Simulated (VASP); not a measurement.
Here is a VASP 6.6.1 calculation.

The input INCAR:

```
ALGO = Normal
EDIFF = 1E-6
ENCUT = 520
GGA = RP
ISIF = 2
ISMEAR = -1
LASPH = True
LCHARG = True
LELF = True
LREAL = False
LVHAR = True
LWAVE = False
NBANDS = 22
NELM = 100
PREC = Accurate
SIGMA = 0.1
```

The input KPOINTS:

```
k-points
0
Gamma
  10 10 15
```

Contents of POSCAR:

```
Ni
1.0
    3.8638718521      0.0000000000      0.0000000000
   -1.9319359260      3.3462111808      0.0000000000
    0.0000000000      0.0000000000      2.3257550977
Ni
3
Direct
    0.0000000000      1.0000000000      0.0000000000
    0.3333333333      0.6666666667      0.5000000000
    0.6666666667      0.3333333333      0.5000000000
```

Potentials or basis: VASP PAW PBE potentials, release 64 (Ni).

The run is started by

```console
$ cat potpaw_PBE.64/Ni/POTCAR > POTCAR
$ mpirun -np 1 vasp_std > vasp.out
```

**Question.** Estimate the pressure.

**Answer.** 30.0 GPa.

**Question.** Estimate the band gap on the k mesh.

**Answer.** Zero (band 15 reaches 11.05 eV, above the bottom of band 16 at 10.40 eV).

Stress tensor (GPa, compression positive):
```
30.49  0.00  0.00
 0.00 30.49  0.00
 0.00  0.00 28.99
```

Caveat: the PAW data sets were made with another functional, which shifts forces and pressure a little; the run has no spin polarisation. Spin polarisation is off, so any magnetic state and its effect on volume and gap are missing.

Cost: the RPBE single point behind this (3 atoms in its input) took 62 s of wall time on one MPI rank of Intel Xeon Platinum 8259CL (Skylake/Cascade Lake). The host was shared with other jobs, which can slow a run.
